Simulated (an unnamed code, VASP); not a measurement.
One calculation of Y, two programs

```
Y
1.0
     3.53927    0.00000    0.00000
    -1.76964    3.06510    0.00000
     0.00000    0.00000    5.52483
Y
2
Cartesian
  0.0000 2.0434 1.3812
  1.7696 1.0217 4.1436
```

Alike in both runs: task single point; functional LDA; k mesh 10 × 10 × 6; occupations methfessel-paxton of order 1, width 1 eV; no spin polarisation.

|  | VASP | unnamed code |
| --- | --- | --- |
| version | VASP 6.6.1 | unnamed code |
| potentials or method | VASP PAW LDA potentials, release 64 (Y_sv) | plane waves (420 eV) with PAW, scalar-relativistic |
| plane-wave cutoff (eV) | 520 | 420 |
| valence electrons in the cell | 22 | 22 |

|  | VASP | unnamed code | unnamed code less VASP |
| --- | --- | --- | --- |
| pressure (GPa) | -0.2 | 0.0 | +0.14 |
| traceless stress, the component that is largest in VASP (GPa) | 0.27 | 0.26 | -0.009 |

The unnamed code warns that its potentials were made for another functional, while VASP's fit it. LDA's correlation is that of Perdew and Zunger in VASP and of Perdew and Wang (1992) in the unnamed code.

Time and hardware:

- unnamed code: 1.8 s of wall time on 2 threads of an Intel Xeon Platinum 8259CL (Skylake/Cascade Lake), started by `dft run input.yaml --threads 2 --pin off --max-ram 5120MiB --backend cpu --events-out ev --progress --plain --runs-dir out`.

Each run was timed once on a host shared with other jobs, which can slow it. A run may also have computed things that aren't shown. The unnamed code was a development build.
